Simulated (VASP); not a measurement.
Tl, 2 atoms in the cell. The structure is hexagonal, space group P6_3/mmc (No. 194). Conventional cell: a = 3.456 Å, b = 3.456 Å, c = 5.525 Å, α = 90.00°, β = 90.00°, γ = 120.00°. Tl (site symmetry -6m2) has 12 Tl at 3.41 to 3.46 Å within 4.5 Å. 

| Item | Value |
| --- | --- |
| Program | VASP 6.6.1 |
| Task | electric field gradients |
| Functional | PBE |
| Potentials or basis | VASP PAW PBE potentials, release 64 (Tl_d) |
| Cutoff | 520 eV |
| k mesh | 9 × 9 × 5 |
| Occupations | methfessel-paxton, width 0.01 eV |
| Spin | non-collinear spin, zero start, spin-orbit coupling |
| Starting moments | [[0.0, 0.0, 0.0], [0.0, 0.0, 0.0]] μB |
| Dipole correction | no |
| Further INCAR settings | ALGO = Fast; EDIFF = 1e-08; NBANDS = 38 |

Potentials or basis: VASP PAW PBE potentials, release 64 (Tl_d).

Command:

```bash
$ cat potpaw_PBE.64/Tl_d/POTCAR > POTCAR
$ mpirun -np 1 vasp_ncl > vasp.out
```

Hardware: 1 thread of Intel(R) Xeon(R) Platinum 8259CL CPU @ 2.50GHz (Skylake/Cascade Lake), with other jobs on the host.

Question: Estimate the wall time of this run.

Answer: Run time: 4.3 min on 1 thread of Intel(R) Xeon(R) Platinum 8259CL CPU @ 2.50GHz (Skylake/Cascade Lake) (shared host), peak memory 0.36 GiB. Counts: scf iterations 18, k points 36.
